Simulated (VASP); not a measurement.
# Be2ZnTe3 (I-4m2) in VASP: further runs

Be2ZnTe3 is run at these levels: PBE; tasks: single point.

Everything below comes from runs of VASP 6.6.1. Logs are shortened: lines on timing, memory, paths and dates and some standing lists are left out, and cuts for length are marked.

### 1 The cell of the first run

The structure is tetragonal, space group I-4m2 (No. 119). The conventional cell has a = 4.112 Å, b = 4.112 Å, c = 17.633 Å, α = 90.00°, β = 90.00°, γ = 90.00°. Be (site symmetry 2mm) has 4 Te at 2.47 to 2.48 Å within 3.3 Å. Zn (site symmetry -4m2) has 4 Te at 2.64 Å within 3.5 Å. Te (site symmetry 2mm) has 2 Be at 2.47 Å and 2 Zn at 2.64 Å within 3.3 Å. Within 3.3 Å of Te (site symmetry -4m2) lie 4 Be at 2.48 Å.

### 2 Single point, PBE

Input file INCAR:

```
SYSTEM = Be2ZnTe3
  PREC = Accurate
  ENCUT = 520
  EDIFF = 1E-6
  ISMEAR = 0
  SIGMA = 0.1
  LREAL = .False.
  LASPH = .True.
  NELM = 60
  ALGO = Normal
  ISIF = 2
  LWAVE = .False.
  LCHARG = .False.
  GGA = PE
  NBANDS = 26
```

Input file KPOINTS:

```
Automatic mesh
0
Gamma
  6 6 6
  0 0 0
```

Input file POSCAR:

```
Be2ZnTe3
1.0
   -2.0560109000      2.0560109000      8.8163977000
    2.0560109000     -2.0560109000      8.8163977000
    2.0560109000      2.0560109000     -8.8163977000
Be Zn Te
2 1 3
Direct
    0.6712000000      0.6712000000      0.0000000000
    0.3288000000      0.3288000000      0.0000000000
    0.0000000000      0.0000000000      0.0000000000
    0.5935640000      0.0935640000      0.5000000000
    0.2500000000      0.7500000000      0.5000000000
    0.9064360000      0.4064360000      0.5000000000
```

Potentials or basis: VASP PAW PBE potentials, release 64 (Be, Zn, Te).

Started as:

```sh
> cat potpaw_PBE.64/Be/POTCAR potpaw_PBE.64/Zn/POTCAR potpaw_PBE.64/Te/POTCAR > POTCAR
> mpirun -np 1 vasp_std > vasp.out
```

OUTCAR:

```text
SYSTEM = Be2ZnTe3
   PREC = Accurate
   ENCUT = 520
   EDIFF = 1E-6
   ISMEAR = 0
   LREAL = .False.
   LASPH = .True.
   NELM = 60
   ISIF = 2
   GGA = PE

 ion  position               nearest neighbor table
   1  0.671  0.671  0.000-   4 2.47   4 2.47   5 2.48   5 2.48
   2  0.329  0.329  0.000-   6 2.47   6 2.47   5 2.48   5 2.48
   3  0.000  0.000  0.000-   4 2.64   6 2.64   4 2.64   6 2.64
   4  0.594  0.094  0.500-   1 2.47   1 2.47   3 2.64   3 2.64
   5  0.250  0.750  0.500-   1 2.48   2 2.48   2 2.48   1 2.48
   6  0.906  0.406  0.500-   2 2.47   2 2.47   3 2.64   3 2.64

  LATTYP: Found a body centered tetragonal cell.
 ALAT       =     4.1120218000
 C/A-ratio  =     4.2881084434

  Lattice vectors:

 A1 = (  -2.0560109000,   2.0560109000,   8.8163977000)
 A2 = (   2.0560109000,  -2.0560109000,   8.8163977000)
 A3 = (   2.0560109000,   2.0560109000,  -8.8163977000)

Analysis of symmetry for initial positions (statically):
=====================================================================
 Subroutine PRICEL returns:
 Original cell was already a primitive cell.

 Routine SETGRP: Setting up the symmetry group for a
 body centered tetragonal supercell.

 Subroutine GETGRP returns: Found  8 space group operations
 (whereof  8 operations were pure point group operations)
 out of a pool of 16 trial point group operations.

The static configuration has the point symmetry D_2d.

Analysis of symmetry for dynamics (positions and initial velocities):
=====================================================================
 Subroutine PRICEL returns:
 Original cell was already a primitive cell.

 Routine SETGRP: Setting up the symmetry group for a
 body centered tetragonal supercell.

 Subroutine GETGRP returns: Found  8 space group operations
 (whereof  8 operations were pure point group operations)
 out of a pool of 16 trial point group operations.

The dynamic configuration has the point symmetry D_2d.

 Subroutine INISYM returns: Found  8 space group operations
 (whereof  8 operations are pure point group operations),
 and found     1 'primitive' translations

----------------------------------------------------------------------------------------

                                     Primitive cell

  volume of cell :     149.0740

  direct lattice vectors                    reciprocal lattice vectors
    -2.056010900  2.056010900  8.816397700     0.000000000  0.243189372  0.056712505
     2.056010900 -2.056010900  8.816397700     0.243189372  0.000000000  0.056712505
     2.056010900  2.056010900 -8.816397700     0.243189372  0.243189372  0.000000000

[... 91 lines left out ...]
   EDIFF  = 0.1E-05   stopping-criterion for ELM
   LREAL  =      F    real-space projection
   EDIFFG = 0.1E-04   stopping-criterion for IOM
   NSW    =      0    number of steps for IOM
   IBRION =     -1    ionic relax: 0-MD 1-quasi-New 2-CG
   NFREE  =      0    steps in history (QN), initial steepest desc. (CG)
   ISIF   =      2    stress and relaxation
   ISYM   =      2    0-nonsym 1-usesym 2-fastsym
   POTIM  = 0.5000    time-step for ionic-motion
   TEBEG  =    0.0;   TEEND  =   0.0 temperature during run
   PSTRESS=    0.0 pullay stress
   NELECT =      34.0000    total number of electrons
   NUPDOWN=      -1.0000    fix difference up-down
   EMIN   =  10.00;   EMAX   =-10.00  energy-range for DOS
   EFERMI =   0.00;   METHOD = LEGACY
   ISMEAR =     0;   SIGMA  =   0.10  broadening in eV -4-tet -1-fermi 0-gaus
   EFERMI_NEDOS =   21; number of points for ismear=-14 and -15
   IALGO  =     38    algorithm
   IMIX   =      4    mixing-type and parameters
     AMIX     =   0.40;   BMIX     =  1.00
     AMIX_MAG =   1.60;   BMIX_MAG =  1.00
  volume/ion in A,a.u.               =      24.85       167.67
  Fermi-wavevector in a.u.,A,eV,Ry     =   1.000231  1.890163 13.612123  1.000463
  Thomas-Fermi vector in A             =   2.132574
   LORBIT       =      0    0 simple, 1 ext, 2 COOP (PROOUT), +10 PAW based schemes
   GGA     = PE    functional components
   LHFCALC =     F    Hartree Fock is set to
   AEXX    =    0.0000 exact exchange contribution
   IVDW    =     0    specifies the selected vdW correction
   LEPSILON=     F    determine dielectric tensor
   LRPA    =     F    only Hartree local field effects (RPA)
 non-spin polarized calculation
 Gauss-broadening in eV      SIGMA  =   0.10
  energy-cutoff  :      520.00
  volume of cell :      149.07
 maximum number of plane-waves:      4049
 NGX is ok and might be reduce to    70

 number of electron      34.0000007 magnetization

 Free energy of the ion-electron system (eV)
  ---------------------------------------------------
  ext. energy  EPLUGINS =         0.00000000
  ---------------------------------------------------
  free energy    TOTEN  =       -20.30859918 eV

  energy without entropy =      -20.30859918  energy(sigma->0) =      -20.30859918

 E-fermi :   4.6894     XC(G=0):  -8.9423

 val. band max:        4.2413938609   @ k =   0.0000   0.0000   0.0000
 cond. band min:       6.2244949537   @ k =   0.0000   0.0000   0.0000
 fundamental gap:      1.9831010928
 Fermi energy:         4.6894245895

 k-point     1 :       0.0000    0.0000    0.0000
  band No.  band energies     occupation
      1      -7.8172      2.00000
      2      -6.8824      2.00000
      3      -6.6331      2.00000
      4      -2.6199      2.00000
      5      -2.6199      2.00000
      6      -2.6135      2.00000
[... 685 lines left out ...]
     25       9.2350      0.00000
     26      10.1148      0.00000

 [... further k-points ...]
[... 5 lines left out ...]
  --------------------------------------------------------------------------------------
  -------------------------------------------------------------------------------------
  Total        0.1742123      0.1742123      0.1135042      0.0000000      0.0000000      0.0000000
  in kB        1.8723521      1.8723521      1.2198894      0.0000000      0.0000000      0.0000000
  external PRESSURE =       1.6548646 kB  Pullay stress =       0.0000000 kB

 VOLUME and BASIS-vectors are now :
 -----------------------------------------------------------------------------
  energy-cutoff  :      520.00
  volume of cell :      149.07
      direct lattice vectors                 reciprocal lattice vectors
    -2.056010900  2.056010900  8.816397700     0.000000000  0.243189372  0.056712505
     2.056010900 -2.056010900  8.816397700     0.243189372  0.000000000  0.056712505
     2.056010900  2.056010900 -8.816397700     0.243189372  0.243189372  0.000000000

 POSITION                                       TOTAL-FORCE (eV/Angst)
 -----------------------------------------------------------------------------------
      0.00000      0.00000     11.83513         0.000000     -0.000000     -0.005880
      0.00000      0.00000      5.79766         0.000000     -0.000000      0.005880
      0.00000      0.00000      0.00000        -0.000000      0.000000     -0.000000
      0.00000      2.05601      1.64979         0.000000     -0.000000     -0.007333
      2.05601      0.00000      4.40820        -0.000000      0.000000     -0.000000
      0.00000      2.05601      7.16660         0.000000     -0.000000      0.007333
 -----------------------------------------------------------------------------------
    total drift:                               -0.000000      0.000000     -0.000000

  FREE ENERGIE OF THE ION-ELECTRON SYSTEM (eV)
  ---------------------------------------------------
  free  energy   TOTEN  =       -20.3085991821 eV

  energy  without entropy=      -20.3085991821  energy(sigma->0) =      -20.30859918
```

Run time: 9.5 min. Hardware: 1 thread of Intel Xeon 8259CL, shared host; peak memory 0.73 GiB.

Results:

```
Free energy            : -20.3086 eV
Pressure               : 0.2 GPa
Largest force          : 0.007 eV/Å
Band gap on the k mesh : 1.98 eV
```

Forces on the atoms (eV/Å):
```
Be   0.000  0.000 -0.006
Be   0.000  0.000  0.006
Zn   0.000  0.000  0.000
Te   0.000  0.000 -0.007
Te   0.000  0.000  0.000
Te   0.000  0.000  0.007
```

Levels at points of the mesh, in eV from the valence-band top:
```csv
k point,band 13,band 14,band 15,band 16,band 17,band 18,band 19,band 20,band 21,band 22
"(0.00, 0.00, 0.00)",-1.81,-1.81,-0.17,0.00,0.00,1.98,2.42,2.55,3.22,3.51
"(0.50, 0.00, 0.00)",-2.31,-1.42,-1.39,-1.10,-0.58,2.34,3.29,3.43,4.41,4.62
"(0.50, 0.50, 0.00)",-3.07,-2.91,-2.81,-2.45,-2.43,2.09,2.21,3.65,3.66,3.93
"(0.50, 0.50, 0.50)",-1.76,-1.20,-1.20,-0.60,-0.60,2.00,2.49,2.84,3.52,3.87
```

Caveat: spin-orbit coupling is left out, which moves the levels of the heavy elements. A k mesh can miss the band edges.

### 3 Single point, PBE

Input file INCAR:

```
SYSTEM = Be2ZnTe3
  PREC = Accurate
  ENCUT = 520
  EDIFF = 1E-7
  ISMEAR = 0
  SIGMA = 0.02
  LREAL = .FALSE.
  LASPH = .TRUE.
  NELM = 60
  ALGO = Normal
  ISIF = 2
  LWAVE = .FALSE.
  LCHARG = .FALSE.
  GGA = PE
  NBANDS = 26
```

Input file KPOINTS:

```
regular mesh
0
G
  10 10 10
  0 0 0
```

POSCAR is that of step 2.

Potentials or basis: VASP PAW PBE potentials, release 64 (Be, Zn, Te).

Started as:

```sh
> cat potpaw_PBE.64/Be/POTCAR potpaw_PBE.64/Zn/POTCAR potpaw_PBE.64/Te/POTCAR > POTCAR
> mpirun -np 1 vasp_std > vasp.out
```

OUTCAR:

```text
SYSTEM = Be2ZnTe3
   PREC = Accurate
   ENCUT = 520
   EDIFF = 1E-7
   ISMEAR = 0
   LREAL = .FALSE.
   LASPH = .TRUE.
   NELM = 60
   ISIF = 2
   GGA = PE

 ion  position               nearest neighbor table
   1  0.671  0.671  0.000-   4 2.47   4 2.47   5 2.48   5 2.48
   2  0.329  0.329  0.000-   6 2.47   6 2.47   5 2.48   5 2.48
   3  0.000  0.000  0.000-   4 2.64   6 2.64   4 2.64   6 2.64
   4  0.594  0.094  0.500-   1 2.47   1 2.47   3 2.64   3 2.64
   5  0.250  0.750  0.500-   1 2.48   2 2.48   2 2.48   1 2.48
   6  0.906  0.406  0.500-   2 2.47   2 2.47   3 2.64   3 2.64

  LATTYP: Found a body centered tetragonal cell.
 ALAT       =     4.1120218000
 C/A-ratio  =     4.2881084434

  Lattice vectors:

 A1 = (  -2.0560109000,   2.0560109000,   8.8163977000)
 A2 = (   2.0560109000,  -2.0560109000,   8.8163977000)
 A3 = (   2.0560109000,   2.0560109000,  -8.8163977000)

Analysis of symmetry for initial positions (statically):
=====================================================================
 Subroutine PRICEL returns:
 Original cell was already a primitive cell.

 Routine SETGRP: Setting up the symmetry group for a
 body centered tetragonal supercell.

 Subroutine GETGRP returns: Found  8 space group operations
 (whereof  8 operations were pure point group operations)
 out of a pool of 16 trial point group operations.

The static configuration has the point symmetry D_2d.

Analysis of symmetry for dynamics (positions and initial velocities):
=====================================================================
 Subroutine PRICEL returns:
 Original cell was already a primitive cell.

 Routine SETGRP: Setting up the symmetry group for a
 body centered tetragonal supercell.

 Subroutine GETGRP returns: Found  8 space group operations
 (whereof  8 operations were pure point group operations)
 out of a pool of 16 trial point group operations.

The dynamic configuration has the point symmetry D_2d.

 Subroutine INISYM returns: Found  8 space group operations
 (whereof  8 operations are pure point group operations),
[... 123 lines left out ...]
     AMIX     =   0.40;   BMIX     =  1.00
     AMIX_MAG =   1.60;   BMIX_MAG =  1.00
  volume/ion in A,a.u.               =      24.85       167.67
  Fermi-wavevector in a.u.,A,eV,Ry     =   1.000231  1.890163 13.612123  1.000463
  Thomas-Fermi vector in A             =   2.132574
   LORBIT       =      0    0 simple, 1 ext, 2 COOP (PROOUT), +10 PAW based schemes
   GGA     = PE    functional components
   LHFCALC =     F    Hartree Fock is set to
   AEXX    =    0.0000 exact exchange contribution
   IVDW    =     0    specifies the selected vdW correction
   LEPSILON=     F    determine dielectric tensor
   LRPA    =     F    only Hartree local field effects (RPA)
 non-spin polarized calculation
 Gauss-broadening in eV      SIGMA  =   0.02
  energy-cutoff  :      520.00
  volume of cell :      149.07
 maximum number of plane-waves:      4065
 NGX is ok and might be reduce to    70

 number of electron      34.0000007 magnetization

 Free energy of the ion-electron system (eV)
  ---------------------------------------------------
  ext. energy  EPLUGINS =         0.00000000
  ---------------------------------------------------
  free energy    TOTEN  =       -20.31546435 eV

  energy without entropy =      -20.31546435  energy(sigma->0) =      -20.31546435

 E-fermi :   4.3705     XC(G=0):  -8.9428

 val. band max:        4.2403328395   @ k =   0.0000   0.0000   0.0000
 cond. band min:       6.2239992293   @ k =   0.0000   0.0000   0.0000
 fundamental gap:      1.9836663898
 Fermi energy:         4.3704655637

 k-point     1 :       0.0000    0.0000    0.0000
  band No.  band energies     occupation
      1      -7.8184      2.00000
      2      -6.8836      2.00000
      3      -6.6344      2.00000
      4      -2.6186      2.00000
      5      -2.6186      2.00000
      6      -2.6126      2.00000
[... 685 lines left out ...]
     25      10.3424      0.00000
     26      10.8367      0.00000

 [... further k-points ...]
[... 5 lines left out ...]
  --------------------------------------------------------------------------------------
  -------------------------------------------------------------------------------------
  Total        0.1382788      0.1382788      0.1367828      0.0000000      0.0000000      0.0000000
  in kB        1.4861551      1.4861551      1.4700765      0.0000000      0.0000000      0.0000000
  external PRESSURE =       1.4807956 kB  Pullay stress =       0.0000000 kB

 VOLUME and BASIS-vectors are now :
 -----------------------------------------------------------------------------
  energy-cutoff  :      520.00
  volume of cell :      149.07
      direct lattice vectors                 reciprocal lattice vectors
    -2.056010900  2.056010900  8.816397700     0.000000000  0.243189372  0.056712505
     2.056010900 -2.056010900  8.816397700     0.243189372  0.000000000  0.056712505
     2.056010900  2.056010900 -8.816397700     0.243189372  0.243189372  0.000000000

 POSITION                                       TOTAL-FORCE (eV/Angst)
 -----------------------------------------------------------------------------------
      0.00000      0.00000     11.83513         0.000000      0.000000     -0.005901
      0.00000      0.00000      5.79766        -0.000000     -0.000000      0.005901
      0.00000      0.00000      0.00000        -0.000000     -0.000000      0.000000
      0.00000      2.05601      1.64979        -0.000000     -0.000000     -0.009195
      2.05601      0.00000      4.40820        -0.000000     -0.000000      0.000000
      0.00000      2.05601      7.16660         0.000000      0.000000      0.009195
 -----------------------------------------------------------------------------------
    total drift:                               -0.000000      0.000000     -0.000000

  FREE ENERGIE OF THE ION-ELECTRON SYSTEM (eV)
  ---------------------------------------------------
  free  energy   TOTEN  =       -20.3154643524 eV

  energy  without entropy=      -20.3154643524  energy(sigma->0) =      -20.31546435
```

Wall time 30 min (1 thread of Intel Xeon 8259CL, shared host); peak memory 0.91 GiB.

What came out:

| Property | Result |
| --- | --- |
| Free energy | -20.3155 eV |
| Pressure | 0.1 GPa |
| Largest force | 0.009 eV/Å |
| Band gap on the k mesh | 1.98 eV |

Forces on the atoms (eV/Å):
```
Be   0.000  0.000 -0.006
Be   0.000  0.000  0.006
Zn   0.000  0.000  0.000
Te   0.000  0.000 -0.009
Te   0.000  0.000  0.000
Te   0.000  0.000  0.009
```

Levels at points of the mesh, in eV from the valence-band top:
| k point | band 14 | band 15 | band 16 | band 17 | band 18 | band 19 | band 20 | band 21 |
| --- | --- | --- | --- | --- | --- | --- | --- | --- |
| (0.00, 0.00, 0.00) | -1.81 | -0.17 | 0.00 | 0.00 | 1.98 | 2.42 | 2.55 | 3.22 |
| (0.50, 0.00, 0.00) | -1.42 | -1.39 | -1.10 | -0.58 | 2.34 | 3.29 | 3.43 | 4.41 |
| (0.50, 0.50, 0.00) | -2.91 | -2.81 | -2.45 | -2.43 | 2.09 | 2.21 | 3.65 | 3.66 |
| (0.50, 0.50, 0.50) | -1.20 | -1.20 | -0.60 | -0.60 | 2.00 | 2.49 | 2.85 | 3.52 |

Caveat: spin-orbit coupling is left out, which moves the levels of the heavy elements. A k mesh can miss the band edges.

### 4 Single point, PBE

Input file INCAR:

```
  ALGO = Normal
  EDIFF = 1E-7
  ENCUT = 520
  GGA = PE
  ISIF = 2
  ISMEAR = 0
  LASPH = True
  LCHARG = True
  LELF = True
  LREAL = False
  LVHAR = True
  LWAVE = False
  NBANDS = 26
  NELM = 100
  PREC = Accurate
  SIGMA = 0.02
```

Input file KPOINTS:

```
k-points
0
Gamma
  10 10 10
```

POSCAR is that of step 3.

Started as:

```sh
> cat potpaw_PBE.64/Be/POTCAR potpaw_PBE.64/Zn/POTCAR potpaw_PBE.64/Te/POTCAR > POTCAR
> mpirun -np 1 vasp_std > vasp.out
```

Wall time 32 min (1 thread of Intel Xeon 8259CL, shared host); peak memory 0.91 GiB.

The run converged. Its results:

```yaml
Free_energy: -20.3155 eV
Pressure: 0.1 GPa
Largest_force: 0.009 eV/Å
Band_gap_on_the_k_mesh: 1.98 eV
```

Forces in eV/Å, atoms in the order of the input:
```
Be   0.000  0.000 -0.006
Be   0.000  0.000  0.006
Zn   0.000  0.000  0.000
Te   0.000  0.000 -0.009
Te   0.000  0.000  0.000
Te   0.000  0.000  0.009
```

Levels at points of the mesh, in eV from the valence-band top:
```csv
k point,band 15,band 16,band 17,band 18,band 19,band 20
"(0.00, 0.00, 0.00)",-0.17,0.00,0.00,1.98,2.42,2.55
"(0.50, 0.00, 0.00)",-1.39,-1.10,-0.58,2.34,3.29,3.43
"(0.50, 0.50, 0.00)",-2.81,-2.45,-2.43,2.09,2.21,3.65
"(0.50, 0.50, 0.50)",-1.20,-0.60,-0.60,2.00,2.49,2.85
```

Caveat: spin-orbit coupling is left out, which moves the levels of the heavy elements. A k mesh can miss the band edges.
